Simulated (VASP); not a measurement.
Here is a VASP 6.6.1 calculation.

Contents of INCAR:

```
PREC = Accurate ; ENCUT = 600
EDIFF = 1E-6 ; ISMEAR = 0
SIGMA = 0.02 ; LREAL = F
LASPH = T ; NELM = 120
ALGO = Normal ; ISIF = 2
LWAVE = F ; LCHARG = T
GGA = CA ; LELF = T
LVHAR = T ; NBANDS = 16
GGA_COMPAT = F
```

File KPOINTS:

```
Automatic mesh
0
Gamma
  12 12 4
```

Contents of POSCAR:

```
BN
1.0
    2.4812702505      0.0000000000      0.0000000000
   -1.2406351253      2.1488430706      0.0000000000
    0.0000000000      0.0000000000      5.9453054677
B N
2 2
Direct
    0.3333333333      0.6666666667      0.2500000000
    0.6666666667      0.3333333333      0.7500000000
    0.3333333333      0.6666666667      0.7500000000
    0.6666666667      0.3333333333      0.2500000000
```

Potentials or basis: VASP PAW LDA potentials, release 64 (B, N).

The run is started by

```sh
$ cat potpaw_LDA.64/B/POTCAR potpaw_LDA.64/N/POTCAR > POTCAR
$ mpirun -np 1 vasp_std > vasp.out
```

Problem. What does it give for the pressure?

Solution. 4.6 GPa.

Problem. Estimate the band gap on the k mesh.

Solution. 3.92 eV (least direct gap 4.21 eV).

Stress tensor (GPa, compression positive):
```
4.88 0.00 0.00
0.00 4.88 0.00
0.00 0.00 3.99
```

Caveat: the cell stands under pressure. A k mesh can miss the band edges.

Cost: the LDA single point behind this (4 atoms in its input) took 27 s (wall time) on one MPI rank of Intel Xeon 8481C. The host was shared, so the time is rough.
